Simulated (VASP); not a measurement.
A run of VASP 6.6.1:

Contents of POSCAR:

```
RbBr
1.0
    0.0000000000      3.4270000000      3.4612700000
    3.4270000000      0.0000000000      3.4612700000
    3.4270000000      3.4270000000      0.0000000000
Rb Br
1 1
Direct
    0.0000000000      0.0000000000      0.0000000000
    0.5058360100      0.5058360100      0.4941639900
```

The input INCAR.step1:

```
ISMEAR = 0
SIGMA = 0.03
LWAVE = True
LCHARG = False
ISIF = 2
PREC = Accurate
LASPH = True
LREAL = False
ALGO = Normal
EDIFF = 1E-5
NELM = 120
GGA_COMPAT = False
ENCUT = 290
EFERMI = MIDGAP
GGA = PE
```

INCAR.step2

```
GGA = PS
LHFCALC = True
HFSCREEN = 0.2
ISMEAR = 0
SIGMA = 0.03
LWAVE = False
LCHARG = False
ISIF = 2
PREC = Accurate
LASPH = True
LREAL = False
ALGO = Normal
EDIFF = 1E-6
NELM = 120
GGA_COMPAT = False
ENCUT = 290
EFERMI = MIDGAP
PRECFOCK = Normal
ISTART = 1
```

KPOINTS

```
Automatic mesh
0
Gamma
  4 4 4
  0 0 0
```

Potentials or basis: VASP PAW PBE potentials, release 64 (Rb_sv, Br).

The run is started by

```sh
$ cat potpaw_PBE.64/Rb_sv/POTCAR potpaw_PBE.64/Br/POTCAR > POTCAR
$ cp INCAR.step1 INCAR
$ mpirun -np 1 vasp_std > vasp.out
$ cp INCAR.step2 INCAR
$ mpirun -np 1 vasp_std > vasp.out
```

Hardware: 1 thread of AMD EPYC 7R13 Processor (Zen 3) (shared host).

How long does it take, and how much memory?

Run time: 6.2 min on 1 thread of AMD EPYC 7R13 Processor (Zen 3), on a shared host, peak memory 0.22 GiB. Counts: k points 13.
